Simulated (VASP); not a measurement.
# In3GaCu (P4mm) in VASP: further runs

Runs on In3GaCu. Level: PBE. Tasks: single point.

Everything below comes from runs of VASP 6.6.1. Logs are shortened: lines on timing, memory, paths and dates and some standing lists are left out, and cuts for length are marked.

### Step 1. The cell of the first run

The structure is tetragonal, space group P4mm (No. 99). The conventional cell has a = 5.048 Å, b = 5.048 Å, c = 5.147 Å, α = 90.00°, β = 90.00°, γ = 90.00°. In (site symmetry 4mm) has 2 Cu at 2.53 to 2.62 Å and 4 In at 3.36 Å within 3.4 Å. In (site symmetry 2mm) has 2 Cu at 2.55 Å and 6 In at 3.36 to 3.57 Å and 2 Ga at 3.44 Å within 3.6 Å. Within 4.5 Å of Ga (site symmetry 4mm) lie 12 In at 3.44 to 3.78 Å and 4 Cu at 4.06 Å. Cu (site symmetry 4mm) has 6 In at 2.53 to 2.62 Å within 3.3 Å.

### Step 2. Single point, PBE

Contents of INCAR:

```
PREC     = Accurate       # precision mode
ENCUT    = 600            # plane-wave cutoff, eV
EDIFF    = 1E-6           # SCF threshold, eV
ISMEAR   = 0              # smearing method
SIGMA    = 0.1            # smearing width, eV
LREAL    = F              # projectors in reciprocal space
LASPH    = T              # aspherical terms in the spheres
NELM     = 120            # most SCF steps
ALGO     = Normal         # electronic algorithm
ISIF     = 2              # what is computed and relaxed
LWAVE    = F              # write WAVECAR
LCHARG   = T              # write CHGCAR
GGA      = PE             # functional
LELF     = T              # ELF
LVHAR    = T            
NBANDS   = 40             # bands
GGA_COMPAT= F
```

Contents of KPOINTS:

```
regular mesh
0
Gamma
  4 4 4
```

Contents of POSCAR:

```
In3GaCu
1.0
    5.0484376885      0.0000000000      0.0000000000
    0.0000000000      5.0484376885      0.0000000000
    0.0000000000      0.0000000000      5.1465463316
In Ga Cu
3 1 1
Direct
    0.5000000000      0.5000000000      0.9435751554
    0.0000000000      0.5000000000      0.5114257203
    0.5000000000      0.0000000000      0.5114257203
    0.0000000000      0.0000000000      0.0584905075
    0.5000000000      0.5000000000      0.4350828965
```

Potentials or basis: VASP PAW PBE potentials, release 64 (In_d, Ga_d, Cu).

The run is started by

```bash
$ cat potpaw_PBE.64/In_d/POTCAR potpaw_PBE.64/Ga_d/POTCAR potpaw_PBE.64/Cu/POTCAR > POTCAR
$ mpirun -np 1 vasp_std > vasp.out
```

OUTCAR:

```text
PREC = Accurate
   ENCUT = 600
   EDIFF = 1E-6
   ISMEAR = 0
   LREAL = F
   LASPH = T
   NELM = 120
   ISIF = 2
   GGA = PE

 ion  position               nearest neighbor table
   1  0.500  0.500  0.944-   5 2.53   5 2.62   2 3.36   3 3.36   3 3.36   2 3.36   3 3.86   2 3.86
                             2 3.86   3 3.86
   2  0.000  0.500  0.511-   5 2.55   5 2.55   1 3.36   1 3.36   4 3.44   4 3.44   3 3.57   3 3.57
                             3 3.57   3 3.57   1 3.86   1 3.86
   3  0.500  0.000  0.511-   5 2.55   5 2.55   1 3.36   1 3.36   4 3.44   4 3.44   2 3.57   2 3.57
                             2 3.57   2 3.57   1 3.86   1 3.86
   4  0.000  0.000  0.058-   2 3.44   3 3.44   2 3.44   3 3.44
   5  0.500  0.500  0.435-   1 2.53   2 2.55   3 2.55   3 2.55   2 2.55   1 2.62

  LATTYP: Found a simple tetragonal cell.
 ALAT       =     5.0484376885
 C/A-ratio  =     1.0194334662

  Lattice vectors:

 A1 = (   5.0484376885,   0.0000000000,   0.0000000000)
 A2 = (   0.0000000000,   5.0484376885,   0.0000000000)
 A3 = (   0.0000000000,   0.0000000000,   5.1465463316)

Analysis of symmetry for initial positions (statically):
=====================================================================
 Subroutine PRICEL returns:
 Original cell was already a primitive cell.

 Routine SETGRP: Setting up the symmetry group for a
 simple tetragonal supercell.

 Subroutine GETGRP returns: Found  8 space group operations
 (whereof  8 operations were pure point group operations)
 out of a pool of 16 trial point group operations.

The static configuration has the point symmetry C_4v.

Analysis of symmetry for dynamics (positions and initial velocities):
=====================================================================
 Subroutine PRICEL returns:
 Original cell was already a primitive cell.

 Routine SETGRP: Setting up the symmetry group for a
 simple tetragonal supercell.

 Subroutine GETGRP returns: Found  8 space group operations
 (whereof  8 operations were pure point group operations)
 out of a pool of 16 trial point group operations.

The dynamic configuration has the point symmetry C_4v.

 Subroutine INISYM returns: Found  8 space group operations
 (whereof  8 operations are pure point group operations),
 and found     1 'primitive' translations

----------------------------------------------------------------------------------------

                                     Primitive cell

  volume of cell :     131.1686

  direct lattice vectors                    reciprocal lattice vectors
     5.048437688  0.000000000  0.000000000     0.198081082  0.000000000  0.000000000
     0.000000000  5.048437688  0.000000000     0.000000000  0.198081082  0.000000000
     0.000000000  0.000000000  5.146546332     0.000000000  0.000000000  0.194305061

  length of vectors
     5.048437688  5.048437688  5.146546332     0.198081082  0.198081082  0.194305061

  position of ions in fractional coordinates (direct lattice)
     0.500000000  0.500000000  0.943575155
     0.000000000  0.500000000  0.511425720
     0.500000000  0.000000000  0.511425720
     0.000000000  0.000000000  0.058490507
     0.500000000  0.500000000  0.435082896

  ion indices of the primitive-cell ions
   primitive index   ion index
                 1           1
                 2           2
                 3           3
                 4           4
                 5           5

----------------------------------------------------------------------------------------

 KPOINTS: regular mesh

Automatic generation of k-mesh.
 Grid dimensions read from file:
 generate k-points for:    4    4    4

 Generating k-lattice:

  Cartesian coordinates                     Fractional coordinates (reciprocal lattice)
     0.049520271  0.000000000  0.000000000     0.250000000  0.000000000  0.000000000
     0.000000000  0.049520271  0.000000000     0.000000000  0.250000000  0.000000000
     0.000000000  0.000000000  0.048576265     0.000000000  0.000000000  0.250000000

  Length of vectors
     0.049520271  0.049520271  0.048576265

  Shift w.r.t. Gamma in fractional coordinates (k-lattice)
     0.000000000  0.000000000  0.000000000

 Subroutine IBZKPT returns following result:
 ===========================================

 Found     18 irreducible k-points:

 Following reciprocal coordinates:
            Coordinates               Weight
  0.000000  0.000000  0.000000      1.000000
  0.250000  0.000000  0.000000      4.000000
  0.500000  0.000000  0.000000      2.000000
  0.250000  0.250000  0.000000      4.000000
  0.500000  0.250000  0.000000      4.000000
  0.500000  0.500000  0.000000      1.000000
[... 10 lines left out ...]
  0.500000  0.250000  0.500000      4.000000
  0.500000  0.500000  0.500000      1.000000
   k-points           NKPTS =     18   k-points in BZ     NKDIM =     18   number of bands    NBANDS=     40
   number of dos      NEDOS =    301   number of ions     NIONS =      5
   total plane-waves  NPLWV =  67200
   dimension x,y,z NGX =    40 NGY =   40 NGZ =   42
   dimension x,y,z NGXF=    80 NGYF=   80 NGZF=   84
   ions per type =               3   1   1
   NGX,Y,Z   is equivalent  to a cutoff of  13.17, 13.17, 13.57 a.u.
   NGXF,Y,Z  is equivalent  to a cutoff of  26.34, 26.34, 27.13 a.u.
 SYSTEM =  unknown system
   PREC   = accura    normal or accurate (medium, high low for compatibility)
   ISTART =      0    job   : 0-new  1-cont  2-samecut
   ICHARG =      2    charge: 1-file 2-atom 10-const
   ISPIN  =      1    spin polarized calculation?
   LNONCOLLINEAR =      F non collinear calculations
   LSORBIT =      F    spin-orbit coupling
   LASPH  =      T    aspherical Exc in radial PAW
   ENCUT  =  600.0 eV  44.10 Ry    6.64 a.u.  10.08 10.08 10.28*2*pi/ulx,y,z
   NELM   =    120;   NELMIN=  2; NELMDL= -5     # of ELM steps
   EDIFF  = 0.1E-05   stopping-criterion for ELM
   LREAL  =      F    real-space projection
   EDIFFG = 0.1E-04   stopping-criterion for IOM
   NSW    =      0    number of steps for IOM
   IBRION =     -1    ionic relax: 0-MD 1-quasi-New 2-CG
   NFREE  =      0    steps in history (QN), initial steepest desc. (CG)
   ISIF   =      2    stress and relaxation
   ISYM   =      2    0-nonsym 1-usesym 2-fastsym
   POTIM  = 0.5000    time-step for ionic-motion
   TEBEG  =    0.0;   TEEND  =   0.0 temperature during run
   PSTRESS=    0.0 pullay stress
   NELECT =      63.0000    total number of electrons
   NUPDOWN=      -1.0000    fix difference up-down
   EMIN   =  10.00;   EMAX   =-10.00  energy-range for DOS
   EFERMI =   0.00;   METHOD = LEGACY
   ISMEAR =     0;   SIGMA  =   0.10  broadening in eV -4-tet -1-fermi 0-gaus
   EFERMI_NEDOS =   21; number of points for ismear=-14 and -15
   IALGO  =     38    algorithm
   IMIX   =      4    mixing-type and parameters
     AMIX     =   0.40;   BMIX     =  1.00
     AMIX_MAG =   1.60;   BMIX_MAG =  1.00
  volume/ion in A,a.u.               =      26.23       177.03
  Fermi-wavevector in a.u.,A,eV,Ry     =   1.282070  2.422761 22.363942  1.643703
  Thomas-Fermi vector in A             =   2.414403
   LORBIT       =      0    0 simple, 1 ext, 2 COOP (PROOUT), +10 PAW based schemes
   GGA     = PE    functional components
   LHFCALC =     F    Hartree Fock is set to
   AEXX    =    0.0000 exact exchange contribution
   IVDW    =     0    specifies the selected vdW correction
   LEPSILON=     F    determine dielectric tensor
   LRPA    =     F    only Hartree local field effects (RPA)
 non-spin polarized calculation
 Gauss-broadening in eV      SIGMA  =   0.10
  energy-cutoff  :      600.00
  volume of cell :      131.17
 maximum number of plane-waves:      4401
   NGX = 21   NGY = 21   NGZ = 21

 number of electron      63.0000011 magnetization

 Free energy of the ion-electron system (eV)
  ---------------------------------------------------
  ext. energy  EPLUGINS =         0.00000000
  ---------------------------------------------------
  free energy    TOTEN  =       -13.29592066 eV

  energy without entropy =      -13.28822454  energy(sigma->0) =      -13.29207260

 E-fermi :   5.3900     XC(G=0):  -9.6946

 val. band max:        5.3482190213   @ k =   0.2500   0.0000   0.5000
 cond. band min:       5.4470986077   @ k =   0.5000   0.0000   0.5000
 fundamental gap:      0.0988795864
 Fermi energy:         5.3900016242

 k-point     1 :       0.0000    0.0000    0.0000
  band No.  band energies     occupation
      1      -9.6715      2.00000
      2      -9.6703      2.00000
      3      -9.6571      2.00000
      4      -9.6571      2.00000
      5      -9.6454      2.00000
      6      -9.3425      2.00000
[... 32 lines left out ...]
     39       9.1714      0.00000
     40      11.4410      0.00000

 k-point     2 :       0.2500    0.0000    0.0000
  band No.  band energies     occupation
      1      -9.6690      2.00000
      2      -9.6683      2.00000
      3      -9.6567      2.00000
      4      -9.6536      2.00000
      5      -9.6438      2.00000
      6      -9.3059      2.00000
[... 32 lines left out ...]
     39      10.3676      0.00000
     40      11.2252      0.00000

 k-point     3 :       0.5000    0.0000    0.0000
  band No.  band energies     occupation
      1      -9.6663      2.00000
      2      -9.6663      2.00000
      3      -9.6565      2.00000
      4      -9.6500      2.00000
      5      -9.6422      2.00000
      6      -9.2538      2.00000
[... 32 lines left out ...]
     39      10.1619      0.00000
     40      10.1799      0.00000

 k-point     4 :       0.2500    0.2500    0.0000
  band No.  band energies     occupation
      1      -9.6680      2.00000
      2      -9.6667      2.00000
      3      -9.6535      2.00000
      4      -9.6531      2.00000
      5      -9.6427      2.00000
      6      -9.2788      2.00000
[... 32 lines left out ...]
     39       9.5045      0.00000
     40      10.0781      0.00000
[... 514 lines left out ...]
     39      10.6986      0.00000
     40      11.0452      0.00000

 k-point    17 :       0.5000    0.2500    0.5000
  band No.  band energies     occupation
      1      -9.6677      2.00000
      2      -9.6664      2.00000
      3      -9.6527      2.00000
      4      -9.6519      2.00000
      5      -9.6399      2.00000
      6      -9.2067      2.00000
[... 32 lines left out ...]
     39      11.2935      0.00000
     40      12.1736      0.00000

 k-point    18 :       0.5000    0.5000    0.5000
  band No.  band energies     occupation
      1      -9.6691      2.00000
      2      -9.6663      2.00000
      3      -9.6529      2.00000
      4      -9.6529      2.00000
      5      -9.6402      2.00000
      6      -9.2094      2.00000
[... 32 lines left out ...]
     39      12.4458      0.00000
     40      12.4531      0.00000

------------------------ aborting loop because EDIFF is reached ----------------------------------------

  FORCE on cell =-STRESS in cart. coord.  units (eV):
  Direction    XX          YY          ZZ          XY          YZ          ZX
  --------------------------------------------------------------------------------------
  -------------------------------------------------------------------------------------
  Total       -0.0628974     -0.0628974     -0.2133796      0.0000000      0.0000000      0.0000000
  in kB       -0.7682695     -0.7682695     -2.6063553      0.0000000      0.0000000      0.0000000
  external PRESSURE =      -1.3809648 kB  Pullay stress =       0.0000000 kB

 VOLUME and BASIS-vectors are now :
 -----------------------------------------------------------------------------
  energy-cutoff  :      600.00
  volume of cell :      131.17
      direct lattice vectors                 reciprocal lattice vectors
     5.048437688  0.000000000  0.000000000     0.198081082  0.000000000  0.000000000
     0.000000000  5.048437688  0.000000000     0.000000000  0.198081082  0.000000000
     0.000000000  0.000000000  5.146546332     0.000000000  0.000000000  0.194305061

 POSITION                                       TOTAL-FORCE (eV/Angst)
 -----------------------------------------------------------------------------------
      2.52422      2.52422      4.85615         0.000000     -0.000000      0.030476
      0.00000      2.52422      2.63208        -0.000000      0.000000     -0.005845
      2.52422      0.00000      2.63208         0.000000      0.000000     -0.005845
      0.00000      0.00000      0.30102         0.000000      0.000000      0.007138
      2.52422      2.52422      2.23917         0.000000      0.000000     -0.025925
 -----------------------------------------------------------------------------------
    total drift:                               -0.000000      0.000000      0.000328

  FREE ENERGIE OF THE ION-ELECTRON SYSTEM (eV)
  ---------------------------------------------------
  free  energy   TOTEN  =       -13.2959206578 eV

  energy  without entropy=      -13.2882245354  energy(sigma->0) =      -13.29207260
```

It took 3.7 min on 1 thread of Intel Xeon 8259CL, shared host; peak memory 0.31 GiB.

Results:

| Item | Value |
| --- | --- |
| Free energy | -13.2959 eV |
| Pressure | -0.1 GPa |
| Largest force | 0.030 eV/Å |
| Band gap on the k mesh | zero (an odd number of electrons rules out a gap without spin polarisation) |

Forces in eV/Å, atoms in the order of the input:
```
In   0.000  0.000  0.030
In   0.000  0.000 -0.006
In   0.000  0.000 -0.006
Ga   0.000  0.000  0.007
Cu   0.000  0.000 -0.026
```

Levels at points of the mesh, in eV from the Fermi level:
| k point | band 29 | band 30 | band 31 | band 32 | band 33 | band 34 |
| --- | --- | --- | --- | --- | --- | --- |
| (0.00, 0.00, 0.00) | -2.17 | -2.07 | -1.55 | -1.40 | 2.22 | 2.32 |
| (0.50, 0.00, 0.00) | -1.38 | -0.97 | -0.93 | -0.17 | 0.24 | 0.25 |
| (0.50, 0.50, 0.00) | -3.50 | -0.33 | 0.47 | 0.56 | 0.86 | 0.86 |
| (0.00, 0.00, 0.50) | -1.14 | -1.04 | -1.04 | 0.21 | 0.28 | 0.28 |
| (0.50, 0.00, 0.50) | -3.42 | 0.06 | 0.39 | 0.49 | 0.97 | 1.03 |
| (0.50, 0.50, 0.50) | -3.77 | -3.75 | -1.98 | -1.97 | -1.97 | 5.83 |

Caveat: spin-orbit coupling is left out, which moves the levels of the heavy elements.

(Part 1 of 2 ends here.)

The gap in the log of VASP goes by the Fermi energy; the results here count the filled bands.